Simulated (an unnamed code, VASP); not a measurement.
One calculation of W, two programs

```
CELL_PARAMETERS angstrom
-1.57714 1.57714 1.57714
1.57714 -1.57714 1.57714
1.57714 1.57714 -1.57714
ATOMIC_POSITIONS crystal
W 0.00000 0.00000 0.00000
```

Alike in both runs: functional PBEsol; k mesh 32 × 32 × 32; occupations gaussian, width 0.3 eV; no spin polarisation.

The unnamed code relaxed the structure, and its values are those at the end. VASP's run is a single point on that final structure, the one shown.

|  | VASP | unnamed code |
| --- | --- | --- |
| version | VASP 6.6.1 | unnamed code |
| potentials or method | VASP PAW PBE potentials, release 64 (W_sv) | scalar-relativistic, plane waves, PAW |
| plane-wave cutoff (eV) | 520 | 420 |
| valence electrons in the cell | 14 | 14 |

```csv
,VASP,unnamed code,unnamed code less VASP
gap on the k mesh at the Fermi level (eV),none,none,-
pressure (GPa),0.6,0.0,-0.64
```

VASP's potentials were made for PBE, not for PBEsol. A gap of «none» marks a metal or a gap that the smearing closes.

Neither program's run includes spin-orbit coupling.

Run times:

|  | unnamed code | VASP |
| --- | --- | --- |
| wall time | 38 s | not given |
| run on | 2 threads | 1 core |
| processor | Intel Xeon Platinum 8259CL (Skylake/Cascade Lake) | Intel Xeon 6975P-C (Granite Rapids) |
| launch command | `dft run input.yaml --threads 2 --pin off --max-ram 10240MiB --backend cpu --events-out ev --progress --plain --runs-dir out` | `mpirun -np 1 vasp_std > vasp.out` |

Each time is that of a single run on a host shared with other jobs, which can slow it. The unnamed code's time covers its whole relaxation, of 5 steps. The unnamed code was a development build. These times show the scale of the cost.
